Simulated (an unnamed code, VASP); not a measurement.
**Two plane-wave programs on InP**

```
CELL_PARAMETERS angstrom
0.00000 2.86496 2.99787
2.86496 0.00000 2.99787
2.86496 2.86496 0.00000
ATOMIC_POSITIONS crystal
In 0.00000 0.00000 0.00000
P 0.75000 0.75000 0.75000
```

Change from the starting cell: strain -0.030 along x and y, +0.015 along z, atoms carried along.

Alike in both runs: task single point; functional r2SCAN; k mesh 8 × 8 × 8; occupations gaussian, width 0.05 eV; no spin polarisation.

|  | VASP | unnamed code |
| --- | --- | --- |
| version | VASP 6.6.1 | unnamed code |
| potentials or method | VASP PAW PBE potentials, release 64 (In_d, P) | scalar-relativistic, plane waves, PAW |
| plane-wave cutoff (eV) | 520 | 500 |
| valence electrons in the cell | 18 | 18 |

|  | VASP | unnamed code | unnamed code less VASP |
| --- | --- | --- | --- |
| gap on the k mesh at the Fermi level (eV) | 1.21 | 1.20 | -0.005 |
| least direct gap on the mesh (eV) | 1.21 | 1.20 | -0.005 |
| pressure (GPa) | 3.3 | 3.4 | +0.12 |
| traceless stress, the component that is largest in VASP (GPa) | -1.45 | -1.43 | +0.016 |

VASP's potentials were made for PBE, not for r2SCAN.

How long it took:

- unnamed code: 14 s of wall time on 2 threads of an Intel Xeon at 2.5 GHz (Skylake/Cascade Lake), started by `dft run input.yaml --threads 2 --pin off --max-ram 5120MiB --backend cpu --events-out ev --progress --plain --runs-dir out`.

Each run was timed once on a host shared with other jobs, which can slow it. A time includes anything else that the run computed. The unnamed code was a development build. These times show the scale of the cost.
